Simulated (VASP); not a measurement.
Input of a VASP 6.6.1 run:

File INCAR:

```
SYSTEM = HW6C6
PREC = Accurate
ENCUT = 520
EDIFF = 1E-7
ISMEAR = -1
SIGMA = 0.1
LREAL = Auto
LASPH = .True.
NELM = 100
ALGO = Normal
ISIF = 2
LWAVE = .False.
LCHARG = .True.
GGA = CA
LELF = .True.
LVHAR = .True.
NBANDS = 128
```

File KPOINTS:

```
regular mesh
0
Gamma
  2 2 1
  0 0 0
```

Contents of POSCAR:

```
HW6C6
1.0
    5.6815000000      0.0000000000      0.0000000000
   -2.8407500000      4.9203230000      0.0000000000
    0.0000000000      0.0000000000     20.9732750000
W C H
12 12 2
Direct
    0.0000000000      0.0000000000      0.0476797257
    0.0030908161     -0.0023372449      0.1808444318
    0.0069266864      0.0092067126      0.3186293032
   -0.0000004879      0.5000078247      0.0476797257
    0.0018463519      0.5002517111      0.1806966246
    0.0080584460      0.5083812587      0.3207701229
    0.5000088005      0.0000000000      0.0476797257
    0.5012085335     -0.0014023470      0.1800195725
    0.5061221411      0.0065239619      0.3171703036
    0.5000083126      0.5000078247      0.0476797257
    0.5009563815      0.4990526028      0.1802150594
    0.4990567387      0.4988087164      0.3196210415
    0.3333424250      0.1666760495      0.1141786392
    0.3359166753      0.1587294167      0.2429043628
    0.3319413513      0.1435271627      0.3663567087
    0.3333317752      0.6666635503      0.1141786392
    0.3607810107      0.6478842954      0.2448163198
    0.3444205631      0.6524774898      0.3697896490
    0.8333336245      0.1666760495      0.1141786392
    0.8337862860      0.1642371852      0.2425372289
    0.8294680122      0.1625706280      0.3761501244
    0.8333405757      0.6666635503      0.1141786392
    0.8411422423      0.6694885681      0.2434336078
    0.8119112781      0.5913839396      0.3699517600
   -5.1064009369     -2.1853443361      0.3755112161
   -1.1568427405      1.4938653418     -0.5596121731
```

Potentials or basis: VASP PAW LDA potentials, release 64 (W_sv, C, H).

Command:

```sh
$ cat potpaw_LDA.64/W_sv/POTCAR potpaw_LDA.64/C/POTCAR potpaw_LDA.64/H/POTCAR > POTCAR
$ mpirun -np 1 vasp_std > vasp.out
```

**Question.** What does it give for the band gap on the k mesh?

**Answer.** Zero (bands 109 and 110 overlap by 0.94 eV).

**Question.** Estimate the largest force.

**Answer.** 11.583 eV/Å.

Forces in eV/Å, atoms in the order of the input:
```
W    0.063 -0.087  0.514
W   -0.579  0.245 -0.297
W   -1.011  0.882 -5.941
W    0.003 -0.028  0.506
W    0.858 -0.370  0.827
W    7.497 -4.865 -7.140
W    0.014 -0.016  0.342
W    0.779 -0.707  0.375
W    2.875 -2.542 -0.947
W    0.077 -0.039  0.430
W    1.529 -0.835 -0.261
W   -0.055 -2.914 -4.208
C    0.008 -0.048 -1.511
C   -0.315  0.564  1.087
C   -1.126  2.132  3.464
C   -0.037  0.079 -1.334
C   -3.862  2.508  0.084
C   -1.638  1.948  1.891
C   -0.011  0.127 -1.228
C    0.220  0.614  1.580
C    0.243  0.059 -1.028
C    0.066  0.129 -1.365
C    0.018 -0.135  1.310
C   -3.730  3.131 10.510
H   -0.709 -0.865  5.695
H   -1.176  1.036 -3.353
```

Caveat: the k points lie up to 0.64 Å⁻¹ apart, too coarse for converged energies and pressures of a metal; there is no dipole correction, which matters where the two faces differ; spin-orbit coupling is left out, which moves the levels of the heavy elements.

Timing: the LDA single point behind this (26 atoms in its input) took 11 min of wall time on one MPI rank of AMD EPYC 9R45 (Zen 5). The host was shared, so the time is rough.
